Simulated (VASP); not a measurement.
A run of VASP 6.6.1:

Contents of POSCAR:

```
BeSiSb2
1.0
    4.1626636356      0.0000000000      0.0000000000
    0.0000000000      4.1626636356      0.0000000000
    0.0000000000      0.0000000000      5.8364362237
Be Sb Si
1 2 1
Direct
    0.0000000000      0.0000000000      0.0000000000
    0.0000000000      0.5000000000      0.2262088293
    0.5000000000      0.0000000000      0.7737911707
    0.5000000000      0.5000000000      0.5000000000
```

INCAR.step1

```
SYSTEM = BeSiSb2
PREC = Accurate ; ENCUT = 520
ISMEAR = -1 ; SIGMA = 0.02
LREAL = .FALSE. ; LASPH = .TRUE.
NELM = 60 ; NBANDS = 16
GGA = PE ; ALGO = Normal
EDIFF = 1E-4 ; LWAVE = .TRUE.
LCHARG = .FALSE.
```

The input INCAR.step2:

```
SYSTEM = BeSiSb2
PREC = Accurate ; ENCUT = 520
EDIFF = 1E-7 ; ISMEAR = -1
SIGMA = 0.02 ; LREAL = .FALSE.
LASPH = .TRUE. ; NELM = 60
ALGO = Normal ; ISIF = 2
LWAVE = .FALSE. ; LCHARG = .FALSE.
METAGGA = R2SCAN ; LMIXTAU = .TRUE.
NBANDS = 16 ; ISTART = 1
```

File KPOINTS:

```
regular mesh
0
G
  6 6 4
  0 0 0
```

Potentials or basis: VASP PAW PBE potentials, release 64 (Be, Sb, Si).

The run is started by

```bash
$ cat potpaw_PBE.64/Be/POTCAR potpaw_PBE.64/Sb/POTCAR potpaw_PBE.64/Si/POTCAR > POTCAR
$ cp INCAR.step1 INCAR
$ mpirun -np 1 vasp_std > vasp.out
$ cp INCAR.step2 INCAR
$ mpirun -np 1 vasp_std > vasp.out
```

Hardware: 1 thread of Intel Xeon 8481C (shared host).

Problem. How long does it take, and how much memory?

Solution. It took 100 s on 1 thread of Intel Xeon 8481C (shared host), peak memory 0.25 GiB. Counts: k points 30.
